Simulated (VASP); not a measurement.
# AcSb (P6_3mc) in VASP: single point with PBE

Aim: the single point of AcSb with PBE.

Everything below comes from runs of VASP 6.6.1. Logs are shortened: lines on timing, memory, paths and dates and some standing lists are left out, and cuts for length are marked.

## Step 1: The cell of the first run

The typed cell holds 4 atoms: a = 5.756 Å, b = 5.756 Å, c = 6.739 Å, α = 90.00°, β = 90.00°, γ = 120.00°.

## Step 2: Single point, PBE

The input, POSCAR:

```
AcSb
1.0
    5.7562885156      0.0000000000      0.0000000000
   -2.8781442578      4.9850920860      0.0000000000
    0.0000000000      0.0000000000      6.7391375377
Ac Sb
2 2
Direct
    0.6666666667      0.3333333333      0.0625334548
    0.3333333333      0.6666666667      0.5625334548
    0.6666666667      0.3333333333      0.5626665452
    0.3333333333      0.6666666667      0.0626665452
```

The input, INCAR.step1:

```
SYSTEM = AcSb
PREC = Accurate
ENCUT = 520
EDIFF = 1E-6
ISMEAR = 0
SIGMA = 0.05
LREAL = .False.
LASPH = .True.
NELM = 100
ALGO = Normal
ISIF = 2
LWAVE = .False.
LCHARG = .True.
LMAXMIX = 6
GGA = PE
NBANDS = 24
```

The input, KPOINTS.step1:

```
Automatic mesh
0
Gamma
  8 8 6
  0 0 0
```

The input, INCAR.step2:

```
SYSTEM = AcSb
PREC = Accurate
ENCUT = 520
EDIFF = 1E-6
ISMEAR = -5
SIGMA = 0.05
LREAL = .False.
LASPH = .True.
NELM = 100
ALGO = Normal
ISIF = 2
LWAVE = .False.
LCHARG = .False.
LMAXMIX = 6
GGA = PE
LORBIT = 10
NEDOS = 2001
ICHARG = 11
```

The input, KPOINTS.step2:

```
Automatic mesh
0
Gamma
  12 12 9
  0 0 0
```

Potentials or basis: VASP PAW PBE potentials, release 64 (Ac, Sb).

Started as:

```
cat potpaw_PBE.64/Ac/POTCAR potpaw_PBE.64/Sb/POTCAR > POTCAR
cp INCAR.step1 INCAR
cp KPOINTS.step1 KPOINTS
mpirun -np 1 vasp_std > vasp.out
cp INCAR.step2 INCAR
cp KPOINTS.step2 KPOINTS
mpirun -np 1 vasp_std > vasp.out
```

OUTCAR:

```text
SYSTEM = AcSb
   PREC = Accurate
   ENCUT = 520
   EDIFF = 1E-6
   ISMEAR = -5
   LREAL = .False.
   LASPH = .True.
   NELM = 100
   ISIF = 2
   GGA = PE
   LORBIT = 10
   ICHARG = 11

 ion  position               nearest neighbor table
   1  0.667  0.333  0.063-   4 3.32   4 3.32   4 3.32   3 3.37   3 3.37
   2  0.333  0.667  0.563-   3 3.32   3 3.32   3 3.32   4 3.37   4 3.37
   3  0.667  0.333  0.563-   2 3.32   2 3.32   2 3.32   1 3.37   1 3.37
   4  0.333  0.667  0.063-   1 3.32   1 3.32   1 3.32   2 3.37   2 3.37

  LATTYP: Found a hexagonal cell.
 ALAT       =     5.7562885156
 C/A-ratio  =     1.1707435302

  Lattice vectors:

 A1 = (   5.7562885156,   0.0000000000,   0.0000000000)
 A2 = (  -2.8781442578,   4.9850920860,   0.0000000000)
 A3 = (   0.0000000000,   0.0000000000,   6.7391375377)

Analysis of symmetry for initial positions (statically):
=====================================================================
 Subroutine PRICEL returns:
 Original cell was already a primitive cell.

 Routine SETGRP: Setting up the symmetry group for a
 hexagonal supercell.

 Subroutine GETGRP returns: Found 12 space group operations
 (whereof  6 operations were pure point group operations)
 out of a pool of 24 trial point group operations.

The static configuration has the point symmetry C_3v.
 The point group associated with its full space group is C_6v.

Analysis of symmetry for dynamics (positions and initial velocities):
=====================================================================
 Subroutine PRICEL returns:
 Original cell was already a primitive cell.

 Routine SETGRP: Setting up the symmetry group for a
 hexagonal supercell.

 Subroutine GETGRP returns: Found 12 space group operations
 (whereof  6 operations were pure point group operations)
 out of a pool of 24 trial point group operations.

The dynamic configuration has the point symmetry C_3v.
 The point group associated with its full space group is C_6v.

 Subroutine INISYM returns: Found 12 space group operations
 (whereof  6 operations are pure point group operations),
 and found     1 'primitive' translations

----------------------------------------------------------------------------------------

                                     Primitive cell

  volume of cell :     193.3838

  direct lattice vectors                    reciprocal lattice vectors
     5.756288516  0.000000000  0.000000000     0.173723050  0.100299050  0.000000000
    -2.878144258  4.985092086  0.000000000     0.000000000  0.200598100  0.000000000
     0.000000000  0.000000000  6.739137538     0.000000000  0.000000000  0.148386940

  length of vectors
     5.756288516  5.756288516  6.739137538     0.200598100  0.200598100  0.148386940

  position of ions in fractional coordinates (direct lattice)
     0.666666667  0.333333333  0.062533455
     0.333333333  0.666666667  0.562533455
     0.666666667  0.333333333  0.562666545
     0.333333333  0.666666667  0.062666545

  ion indices of the primitive-cell ions
   primitive index   ion index
                 1           1
                 2           2
                 3           3
                 4           4

----------------------------------------------------------------------------------------

 KPOINTS: Automatic mesh

Automatic generation of k-mesh.
 Grid dimensions read from file:
 generate k-points for:   12   12    9

 Generating k-lattice:

  Cartesian coordinates                     Fractional coordinates (reciprocal lattice)
     0.014476921  0.008358254  0.000000000     0.083333333  0.000000000  0.000000000
     0.000000000  0.016716508  0.000000000     0.000000000  0.083333333  0.000000000
     0.000000000  0.000000000  0.016487438     0.000000000  0.000000000  0.111111111

  Length of vectors
     0.016716508  0.016716508  0.016487438

  Shift w.r.t. Gamma in fractional coordinates (k-lattice)
     0.000000000  0.000000000  0.000000000

 TETIRR: Found   1248 inequivalent tetrahedra from     7776

 Subroutine IBZKPT returns following result:
 ===========================================

 Found     95 irreducible k-points:

 Following reciprocal coordinates:
            Coordinates               Weight
  0.000000  0.000000  0.000000      1.000000
  0.083333  0.000000  0.000000      6.000000
  0.166667  0.000000  0.000000      6.000000
  0.250000 -0.000000  0.000000      6.000000
  0.333333 -0.000000  0.000000      6.000000
  0.416667  0.000000  0.000000      6.000000
[... 16 lines left out ...]
  0.250000 -0.000000  0.111111     12.000000
  0.333333 -0.000000  0.111111     12.000000
 [... further k-points ...]
   k-points           NKPTS =     95   k-points in BZ     NKDIM =     95   number of bands    NBANDS=     20
   number of dos      NEDOS =   2001   number of ions     NIONS =      4
   total plane-waves  NPLWV = 115200
   dimension x,y,z NGX =    48 NGY =   48 NGZ =   50
   dimension x,y,z NGXF=    96 NGYF=   96 NGZF=  100
   ions per type =               2   2
   NGX,Y,Z   is equivalent  to a cutoff of  13.86, 13.86, 12.33 a.u.
   NGXF,Y,Z  is equivalent  to a cutoff of  27.73, 27.73, 24.67 a.u.
 SYSTEM =  AcSb
   PREC   = accura    normal or accurate (medium, high low for compatibility)
   ISTART =      0    job   : 0-new  1-cont  2-samecut
   ICHARG =     11    charge: 1-file 2-atom 10-const
   ISPIN  =      1    spin polarized calculation?
   LNONCOLLINEAR =      F non collinear calculations
   LSORBIT =      F    spin-orbit coupling
   LASPH  =      T    aspherical Exc in radial PAW
   ENCUT  =  520.0 eV  38.22 Ry    6.18 a.u.  10.70 10.70 12.53*2*pi/ulx,y,z
   NELM   =    100;   NELMIN=  2; NELMDL=  0     # of ELM steps
   EDIFF  = 0.1E-05   stopping-criterion for ELM
   LREAL  =      F    real-space projection
   EDIFFG = 0.1E-04   stopping-criterion for IOM
   NSW    =      0    number of steps for IOM
   IBRION =     -1    ionic relax: 0-MD 1-quasi-New 2-CG
   NFREE  =      0    steps in history (QN), initial steepest desc. (CG)
   ISIF   =      2    stress and relaxation
   ISYM   =      2    0-nonsym 1-usesym 2-fastsym
   POTIM  = 0.5000    time-step for ionic-motion
   TEBEG  =    0.0;   TEEND  =   0.0 temperature during run
   PSTRESS=    0.0 pullay stress
   NELECT =      32.0000    total number of electrons
   NUPDOWN=      -1.0000    fix difference up-down
   EMIN   =  10.00;   EMAX   =-10.00  energy-range for DOS
   EFERMI =   0.00;   METHOD = LEGACY
   ISMEAR =    -5;   SIGMA  =   0.05  broadening in eV -4-tet -1-fermi 0-gaus
   EFERMI_NEDOS =   21; number of points for ismear=-14 and -15
   IALGO  =     38    algorithm
   IMIX   =      4    mixing-type and parameters
     AMIX     =   0.40;   BMIX     =  1.00
     AMIX_MAG =   1.60;   BMIX_MAG =  1.00
  volume/ion in A,a.u.               =      48.35       326.25
  Fermi-wavevector in a.u.,A,eV,Ry     =   0.898776  1.698440 10.990763  0.807798
  Thomas-Fermi vector in A             =   2.021527
   LORBIT       =     10    0 simple, 1 ext, 2 COOP (PROOUT), +10 PAW based schemes
   GGA     = PE    functional components
   LHFCALC =     F    Hartree Fock is set to
   AEXX    =    0.0000 exact exchange contribution
   IVDW    =     0    specifies the selected vdW correction
   LEPSILON=     F    determine dielectric tensor
   LRPA    =     F    only Hartree local field effects (RPA)
 non-spin polarized calculation
 Fermi weights with tetrahedron method with Bloechl corrections
  energy-cutoff  :      520.00
  volume of cell :      193.38
 maximum number of plane-waves:      5263
 NGX is ok and might be reduce to    48

 number of electron      32.0000001 magnetization

 Free energy of the ion-electron system (eV)
  ---------------------------------------------------
  ext. energy  EPLUGINS =         0.00000000
  ---------------------------------------------------
  free energy    TOTEN  =       -20.33751086 eV

  energy without entropy =      -20.33751086  energy(sigma->0) =      -20.33751086

 E-fermi :   4.0185     XC(G=0):  -8.0180

 val. band max:        4.0008683062   @ k =   0.0000   0.0000   0.0000
 cond. band min:       4.1085125870   @ k =   0.3333   0.3333   0.0000
 fundamental gap:      0.1076442808
 Fermi energy:         4.0184721505

 k-point     1 :       0.0000    0.0000    0.0000
  band No.  band energies     occupation
      1     -31.6019      2.00000
      2     -31.5917      2.00000
      3     -11.4315      2.00000
      4     -11.3805      2.00000
      5     -11.3805      2.00000
      6     -11.2919      2.00000
[... 12 lines left out ...]
     19       5.1626      0.00000
     20       6.3794      0.00000

 k-point     2 :       0.0833    0.0000    0.0000
  band No.  band energies     occupation
      1     -31.6017      2.00000
      2     -31.5919      2.00000
      3     -11.4279      2.00000
      4     -11.3847      2.00000
      5     -11.3824      2.00000
      6     -11.2982      2.00000
[... 12 lines left out ...]
     19       5.3308      0.00000
     20       6.3772      0.00000

 k-point     3 :       0.1667    0.0000    0.0000
  band No.  band energies     occupation
      1     -31.6012      2.00000
      2     -31.5922      2.00000
      3     -11.4175      2.00000
      4     -11.3960      2.00000
      5     -11.3877      2.00000
      6     -11.3153      2.00000
[... 12 lines left out ...]
     19       5.7801      0.00000
     20       6.4231      0.00000

 k-point     4 :       0.2500   -0.0000    0.0000
  band No.  band energies     occupation
      1     -31.6004      2.00000
      2     -31.5928      2.00000
      3     -11.4113      2.00000
      4     -11.4015      2.00000
      5     -11.3945      2.00000
      6     -11.3385      2.00000
[... 12 lines left out ...]
     19       6.3400      0.00000
     20       6.4626      0.00000

 k-point     5 :       0.3333   -0.0000    0.0000
  band No.  band energies     occupation
      1     -31.5994      2.00000
      2     -31.5935      2.00000
      3     -11.4262      2.00000
      4     -11.4012      2.00000
      5     -11.3820      2.00000
      6     -11.3614      2.00000
[... 12 lines left out ...]
     19       5.7946      0.00000
     20       6.6189      0.00000
[... 353 lines left out ...]
      6     -11.3027      2.00000
[... 12 lines left out ...]
     19       5.4024      0.00000
     20       6.8675      0.00000

 k-point    22 :       0.1667    0.0000    0.1111
  band No.  band energies     occupation
      1     -31.6009      2.00000
      2     -31.5925      2.00000
      3     -11.4289      2.00000
      4     -11.3847      2.00000
      5     -11.3787      2.00000
      6     -11.3236      2.00000
[... 12 lines left out ...]
     19       5.8366      0.00000
     20       6.8448      0.00000

 k-point    23 :       0.2500   -0.0000    0.1111
  band No.  band energies     occupation
      1     -31.6001      2.00000
      2     -31.5930      2.00000
      3     -11.4364      2.00000
      4     -11.3914      2.00000
      5     -11.3722      2.00000
      6     -11.3499      2.00000
[... 12 lines left out ...]
     19       6.3829      0.00000
     20       6.5242      0.00000

 k-point    24 :       0.3333   -0.0000    0.1111
  band No.  band energies     occupation
      1     -31.5992      2.00000
      2     -31.5937      2.00000
      3     -11.4470      2.00000
      4     -11.3979      2.00000
      5     -11.3788      2.00000
      6     -11.3554      2.00000
[... 12 lines left out ...]
     19       5.8271      0.00000
     20       6.9389      0.00000

 [... further k-points ...]

------------------------ aborting loop because EDIFF is reached ----------------------------------------

  FORCE on cell =-STRESS in cart. coord.  units (eV):
  Direction    XX          YY          ZZ          XY          YZ          ZX
  --------------------------------------------------------------------------------------
  -------------------------------------------------------------------------------------
  Total       -0.1721143     -0.1721143     -0.1107838      0.0000000      0.0000000      0.0000000
  in kB       -1.4259607     -1.4259607     -0.9178395      0.0000000      0.0000000      0.0000000
  external PRESSURE =      -1.2565869 kB  Pullay stress =       0.0000000 kB

 VOLUME and BASIS-vectors are now :
 -----------------------------------------------------------------------------
  energy-cutoff  :      520.00
  volume of cell :      193.38
      direct lattice vectors                 reciprocal lattice vectors
     5.756288516  0.000000000  0.000000000     0.173723050  0.100299050  0.000000000
    -2.878144258  4.985092086  0.000000000     0.000000000  0.200598100  0.000000000
     0.000000000  0.000000000  6.739137538     0.000000000  0.000000000  0.148386940

 POSITION                                       TOTAL-FORCE (eV/Angst)
 -----------------------------------------------------------------------------------
      2.87814      1.66170      0.42142         0.000000     -0.000000      0.002260
     -0.00000      3.32339      3.79099        -0.000000      0.000000      0.002260
      2.87814      1.66170      3.79189        -0.000000      0.000000     -0.002260
     -0.00000      3.32339      0.42232         0.000000     -0.000000     -0.002260
 -----------------------------------------------------------------------------------
    total drift:                                0.000000     -0.000000     -0.000169

  FREE ENERGIE OF THE ION-ELECTRON SYSTEM (eV)
  ---------------------------------------------------
  free  energy   TOTEN  =       -20.3375108644 eV

  energy  without entropy=      -20.3375108644  energy(sigma->0) =      -20.33751086

 total charge

# of ion       s       p       d       f       tot
--------------------------------------------------
    1        2.066   5.567   0.503   0.063   8.199
    2        2.066   5.567   0.503   0.063   8.199
    3        1.118   1.421   0.005   0.000   2.543
    4        1.118   1.421   0.005   0.000   2.543
--------------------------------------------------
tot          6.368  13.975   1.015   0.126  21.484
```

Wall time 9.3 min (1 thread of Intel Xeon Platinum 8375C at 2.90GHz (Ice Lake), shared host); peak memory 0.62 GiB.

What came out:

```yaml
Valence_electrons_inside_the_program's_atomic_spheres: Ac 8.20; Sb 2.54
```

Caveat: spin-orbit coupling is left out, which moves the levels of the heavy elements.
